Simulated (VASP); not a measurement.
Set up this calculation in VASP 6.6.1, as the native input.

| Property | Result |
| --- | --- |
| Task | single point |
| Functional | PBE |
| Dispersion | D3(BJ) |
| Potentials or basis | VASP PAW PBE potentials, release 64 (Zr_sv) |
| Cutoff | 500 eV |
| k mesh | 6 × 6 × 4 |
| Occupations | gaussian, width 0.1 eV |
| Spin | no spin polarisation |
| Dipole correction | no |
| Further INCAR settings | ALGO = Normal; EDIFF = 1e-06; NBANDS = 19 |

The structure of Zr lies in POSCAR:

```
Zr
1.0
    3.1900000000      0.0000000000      0.0000000000
   -1.5950000000      2.7626210000      0.0000000000
    0.0000000000      0.0000000000      5.1100000000
Zr
2
Direct
    0.3333333000      0.6666667000      0.2500000000
    0.6666667000      0.3333333000      0.7500000000
```

The input as run:

INCAR

```
ALGO = Normal ; EDIFF = 1E-6
ENCUT = 500 ; GGA = PE
GGA_COMPAT = F ; ISIF = 2
ISMEAR = 0 ; IVDW = 12
LASPH = T ; LCHARG = T
LELF = T ; LREAL = F
LVHAR = T ; LWAVE = F
NBANDS = 19 ; NELM = 120
PREC = Accurate ; SIGMA = 0.1
```

KPOINTS

```
k-points
0
Gamma
  6 6 4
```

Potentials or basis: VASP PAW PBE potentials, release 64 (Zr_sv).

The run is started by

```console
$ cat potpaw_PBE.64/Zr_sv/POTCAR > POTCAR
$ mpirun -np 1 vasp_std > vasp.out
```

It gave:

The pressure is -0.5 GPa, the band gap on the k mesh is zero (bands 12 and 13 overlap by 0.88 eV) and the dispersion energy per atom is -0.547 eV.

Caveat: the k points lie up to 0.38 Å⁻¹ apart, too coarse for converged energies and pressures of a metal.

It took 11 s on 1 thread of Intel(R) Xeon(R) Processor (Emerald Rapids) (shared host), peak memory 0.17 GiB.
